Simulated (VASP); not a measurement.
# MgS (Fm-3m) in VASP: a series of runs, part 2 of 2

VASP 6.6.1. The steps go on from the part before.

### Step 3. Single point, PBEsol

Input file INCAR:

```
SYSTEM = MgS
PREC = Accurate ; ENCUT = 600
EDIFF = 1E-6 ; ISMEAR = 0
SIGMA = 0.02 ; LREAL = .FALSE.
LASPH = .TRUE. ; NELM = 120
ALGO = Normal ; ISIF = 2
LWAVE = .FALSE. ; LCHARG = .FALSE.
GGA = PS ; NBANDS = 16
GGA_COMPAT = .FALSE.
```

Input file KPOINTS:

```
regular mesh
0
G
  6 6 6
  0 0 0
```

Input file POSCAR:

```
MgS
1.0
    3.6641017307      0.0000000000      0.0000000000
    0.0000000000      3.6641017307      0.0000000000
    0.0000000000      0.0000000000      5.1818223535
Mg S
2 2
Direct
    0.0000000000      0.0000000000      0.0000000000
    0.5000000000      0.5000000000      0.5000000000
    0.5000000000      0.5000000000      0.0000000000
    0.0000000000      0.0000000000      0.5000000000
```

Potentials or basis: VASP PAW PBE potentials, release 64 (Mg, S).

On the command line:

```
$ cat potpaw_PBE.64/Mg/POTCAR potpaw_PBE.64/S/POTCAR > POTCAR
$ mpirun -np 1 vasp_std > vasp.out
```

OUTCAR:

```text
SYSTEM = MgS
   PREC = Accurate
   ENCUT = 600
   EDIFF = 1E-6
   ISMEAR = 0
   LREAL = .FALSE.
   LASPH = .TRUE.
   NELM = 120
   ISIF = 2
   GGA = PS

 ion  position               nearest neighbor table
   1  0.000  0.000  0.000-   4 2.59   4 2.59   3 2.59   3 2.59   3 2.59   3 2.59
   2  0.500  0.500  0.500-   3 2.59   3 2.59   4 2.59   4 2.59   4 2.59   4 2.59
   3  0.500  0.500  0.000-   2 2.59   2 2.59   1 2.59   1 2.59   1 2.59   1 2.59
   4  0.000  0.000  0.500-   1 2.59   1 2.59   2 2.59   2 2.59   2 2.59   2 2.59

  LATTYP: Found a simple tetragonal cell.
 ALAT       =     3.6641017307
 C/A-ratio  =     1.4142135602

  Lattice vectors:

 A1 = (   3.6641017307,   0.0000000000,   0.0000000000)
 A2 = (   0.0000000000,   3.6641017307,   0.0000000000)
 A3 = (   0.0000000000,   0.0000000000,   5.1818223535)

Analysis of symmetry for initial positions (statically):
=====================================================================
 Subroutine PRICEL returns following result:

  LATTYP: Found a face centered cubic cell.
 ALAT       =     5.1818223575

  Lattice vectors:

 A1 = (  -1.8320508654,  -1.8320508654,  -2.5909111768)
 A2 = (   1.8320508654,  -1.8320508654,  -2.5909111768)
 A3 = (   0.0000000000,  -3.6641017307,  -0.0000000000)

   2 primitive cells build up your supercell.

 Routine SETGRP: Setting up the symmetry group for a
 simple tetragonal supercell.

 Subroutine GETGRP returns: Found 16 space group operations
 (whereof 16 operations were pure point group operations)
 out of a pool of 16 trial point group operations.

The static configuration has the point symmetry D_4h.

Analysis of symmetry for dynamics (positions and initial velocities):
=====================================================================
 Subroutine PRICEL returns following result:

  LATTYP: Found a face centered cubic cell.
 ALAT       =     5.1818223575

  Lattice vectors:

 A1 = (  -1.8320508654,  -1.8320508654,  -2.5909111768)
 A2 = (   1.8320508654,  -1.8320508654,  -2.5909111768)
 A3 = (   0.0000000000,  -3.6641017307,  -0.0000000000)

   2 primitive cells build up your supercell.

 Routine SETGRP: Setting up the symmetry group for a
 simple tetragonal supercell.

 Subroutine GETGRP returns: Found 16 space group operations
 (whereof 16 operations were pure point group operations)
 out of a pool of 16 trial point group operations.

The dynamic configuration has the point symmetry D_4h.

 Subroutine INISYM returns: Found 16 space group operations
 (whereof 16 operations are pure point group operations),
 and found     2 'primitive' translations

----------------------------------------------------------------------------------------

                                     Primitive cell

  volume of cell :      34.7846

  direct lattice vectors                    reciprocal lattice vectors
    -1.832050865 -1.832050865 -2.590911177    -0.272918187  0.000000000 -0.192982301
     1.832050865 -1.832050865 -2.590911177     0.272918187  0.000000000 -0.192982301
[... 37 lines left out ...]

 Found     40 irreducible k-points:

 Following reciprocal coordinates:
            Coordinates               Weight
  0.000000  0.000000  0.000000      1.000000
  0.166667  0.000000  0.000000      4.000000
  0.333333  0.000000  0.000000      4.000000
  0.500000  0.000000  0.000000      2.000000
  0.166667  0.166667  0.000000      4.000000
  0.333333  0.166667  0.000000      8.000000
[... 16 lines left out ...]
  0.333333  0.000000  0.333333      8.000000
  0.500000  0.000000  0.333333      4.000000
 [... further k-points ...]
   k-points           NKPTS =     40   k-points in BZ     NKDIM =     40   number of bands    NBANDS=     16
   number of dos      NEDOS =    301   number of ions     NIONS =      4
   total plane-waves  NPLWV =  37800
   dimension x,y,z NGX =    30 NGY =   30 NGZ =   42
   dimension x,y,z NGXF=    60 NGYF=   60 NGZF=   84
   ions per type =               2   2
   NGX,Y,Z   is equivalent  to a cutoff of  13.61, 13.61, 13.47 a.u.
   NGXF,Y,Z  is equivalent  to a cutoff of  27.22, 27.22, 26.95 a.u.
 SYSTEM =  MgS
   PREC   = accura    normal or accurate (medium, high low for compatibility)
   ISTART =      0    job   : 0-new  1-cont  2-samecut
   ICHARG =      2    charge: 1-file 2-atom 10-const
   ISPIN  =      1    spin polarized calculation?
   LNONCOLLINEAR =      F non collinear calculations
   LSORBIT =      F    spin-orbit coupling
   LASPH  =      T    aspherical Exc in radial PAW
   ENCUT  =  600.0 eV  44.10 Ry    6.64 a.u.   7.32  7.32 10.35*2*pi/ulx,y,z
   NELM   =    120;   NELMIN=  2; NELMDL= -5     # of ELM steps
   EDIFF  = 0.1E-05   stopping-criterion for ELM
   LREAL  =      F    real-space projection
   EDIFFG = 0.1E-04   stopping-criterion for IOM
   NSW    =      0    number of steps for IOM
   IBRION =     -1    ionic relax: 0-MD 1-quasi-New 2-CG
   NFREE  =      0    steps in history (QN), initial steepest desc. (CG)
   ISIF   =      2    stress and relaxation
   ISYM   =      2    0-nonsym 1-usesym 2-fastsym
   POTIM  = 0.5000    time-step for ionic-motion
   TEBEG  =    0.0;   TEEND  =   0.0 temperature during run
   PSTRESS=    0.0 pullay stress
   NELECT =      16.0000    total number of electrons
   NUPDOWN=      -1.0000    fix difference up-down
   EMIN   =  10.00;   EMAX   =-10.00  energy-range for DOS
   EFERMI =   0.00;   METHOD = LEGACY
   ISMEAR =     0;   SIGMA  =   0.02  broadening in eV -4-tet -1-fermi 0-gaus
   EFERMI_NEDOS =   21; number of points for ismear=-14 and -15
   IALGO  =     38    algorithm
   IMIX   =      4    mixing-type and parameters
     AMIX     =   0.40;   BMIX     =  1.00
     AMIX_MAG =   1.60;   BMIX_MAG =  1.00
  volume/ion in A,a.u.               =      17.39       117.37
  Fermi-wavevector in a.u.,A,eV,Ry     =   1.003019  1.895430 13.688090  1.006046
  Thomas-Fermi vector in A             =   2.135543
   LORBIT       =      0    0 simple, 1 ext, 2 COOP (PROOUT), +10 PAW based schemes
   GGA     = PS    functional components
   LHFCALC =     F    Hartree Fock is set to
   AEXX    =    0.0000 exact exchange contribution
   IVDW    =     0    specifies the selected vdW correction
   LEPSILON=     F    determine dielectric tensor
   LRPA    =     F    only Hartree local field effects (RPA)
 non-spin polarized calculation
 Gauss-broadening in eV      SIGMA  =   0.02
  energy-cutoff  :      600.00
  volume of cell :       69.57
 maximum number of plane-waves:      2373
 NGX is ok and might be reduce to    30

 number of electron      16.0000002 magnetization

 Free energy of the ion-electron system (eV)
  ---------------------------------------------------
  ext. energy  EPLUGINS =         0.00000000
  ---------------------------------------------------
  free energy    TOTEN  =       -18.14937158 eV

  energy without entropy =      -18.14937158  energy(sigma->0) =      -18.14937158

 E-fermi :   3.9433     XC(G=0):  -9.8879

 val. band max:        3.7874021450   @ k =   0.0000   0.0000   0.0000
 cond. band min:       6.5165761771   @ k =   0.0000   0.0000   0.0000
 fundamental gap:      2.7291740321
 Fermi energy:         3.9432658903

 k-point     1 :       0.0000    0.0000    0.0000
  band No.  band energies     occupation
      1      -8.9675      2.00000
      2      -7.2210      2.00000
      3      -0.5397      2.00000
      4       2.0508      2.00000
      5       2.0508      2.00000
      6       3.7872      2.00000
[... 433 lines left out ...]
      3      -0.9726      2.00000
      4      -0.9726      2.00000
      5       2.7808      2.00000
      6       2.7808      2.00000
[... 8 lines left out ...]
     15      14.0996      0.00000
     16      14.0996      0.00000

 [... further k-points ...]

------------------------ aborting loop because EDIFF is reached ----------------------------------------

  FORCE on cell =-STRESS in cart. coord.  units (eV):
  Direction    XX          YY          ZZ          XY          YZ          ZX
  --------------------------------------------------------------------------------------
  -------------------------------------------------------------------------------------
  Total       -0.0615631     -0.0615631     -0.0818673      0.0000000      0.0000000     -0.0000000
  in kB       -1.4177957     -1.4177957     -1.8854000      0.0000000      0.0000000     -0.0000000
  external PRESSURE =      -1.5736638 kB  Pullay stress =       0.0000000 kB

 VOLUME and BASIS-vectors are now :
 -----------------------------------------------------------------------------
  energy-cutoff  :      600.00
  volume of cell :       69.57
      direct lattice vectors                 reciprocal lattice vectors
     3.664101731  0.000000000  0.000000000     0.272918187  0.000000000  0.000000000
     0.000000000  3.664101731  0.000000000     0.000000000  0.272918187  0.000000000
     0.000000000  0.000000000  5.181822354     0.000000000  0.000000000  0.192982301

 POSITION                                       TOTAL-FORCE (eV/Angst)
 -----------------------------------------------------------------------------------
      0.00000      0.00000      0.00000         0.000000      0.000000      0.000000
      1.83205      1.83205      2.59091        -0.000000     -0.000000      0.000000
      1.83205      1.83205      0.00000        -0.000000     -0.000000     -0.000000
      0.00000      0.00000      2.59091         0.000000      0.000000      0.000000
 -----------------------------------------------------------------------------------
    total drift:                                0.000000      0.000000      0.000000

  FREE ENERGIE OF THE ION-ELECTRON SYSTEM (eV)
  ---------------------------------------------------
  free  energy   TOTEN  =       -18.1493715767 eV

  energy  without entropy=      -18.1493715767  energy(sigma->0) =      -18.14937158
```

OSZICAR:

```text
N       E                     dE             d eps       ncg     rms          rms(c)
DAV:   1     0.630490167604E+02    0.63049E+02   -0.69593E+03  1280   0.933E+02
DAV:   2    -0.135445606162E+02   -0.76594E+02   -0.69488E+02  1848   0.149E+02
DAV:   3    -0.188328894820E+02   -0.52883E+01   -0.52688E+01  1712   0.415E+01
DAV:   4    -0.188829226668E+02   -0.50033E-01   -0.50024E-01  1584   0.496E+00
DAV:   5    -0.188836394489E+02   -0.71678E-03   -0.71677E-03  1664   0.602E-01    0.589E+00
DAV:   6    -0.182358205631E+02    0.64782E+00   -0.85711E-01  1368   0.442E+00    0.428E+00
DAV:   7    -0.181547840316E+02    0.81037E-01   -0.29196E-01  1552   0.260E+00    0.261E+00
DAV:   8    -0.181503244123E+02    0.44596E-02   -0.24261E-02  1448   0.891E-01    0.118E+00
DAV:   9    -0.181493805648E+02    0.94385E-03   -0.17826E-03  1496   0.261E-01    0.248E-01
DAV:  10    -0.181493727858E+02    0.77791E-05   -0.29899E-04  1568   0.829E-02    0.225E-02
DAV:  11    -0.181493740113E+02   -0.12255E-05   -0.70267E-06  1608   0.152E-02    0.405E-02
DAV:  12    -0.181493717333E+02    0.22779E-05   -0.36043E-06  1416   0.948E-03    0.109E-02
DAV:  13    -0.181493715767E+02    0.15667E-06   -0.23081E-07   808   0.270E-03
   1 F= -.18149372E+02 E0= -.18149372E+02  d E =-.623122E-30
```

stdout:

```text
POSCAR found type information on POSCAR MgS
 POSCAR found :  2 types and       4 ions
 scaLAPACK will be used
 -----------------------------------------------------------------------------
|                                                                             |
|                                                                             |
|     You enforced a specific xc type in the INCAR file but a different       |
|     I HOPE YOU KNOW WHAT YOU ARE DOING!                                     |
|                                                                             |
 -----------------------------------------------------------------------------

 LDA part: xc-table for (Slater+PW92), standard interpolation
 POSCAR, INCAR and KPOINTS ok, starting setup
 FFT: planning ... GRIDC
 FFT: planning ... GRID_SOFT
 FFT: planning ... GRID
 WAVECAR not read
 entering main loop
```

It took 66 s on 1 thread of Intel Xeon (Emerald Rapids), shared host; peak memory 0.21 GiB.

Results:

```yaml
Free_energy: -18.1494 eV
Pressure: -0.2 GPa
Band_gap_on_the_k_mesh: 2.73 eV
```

Caveat: the PAW data sets were made with another functional, which shifts forces and pressure a little.
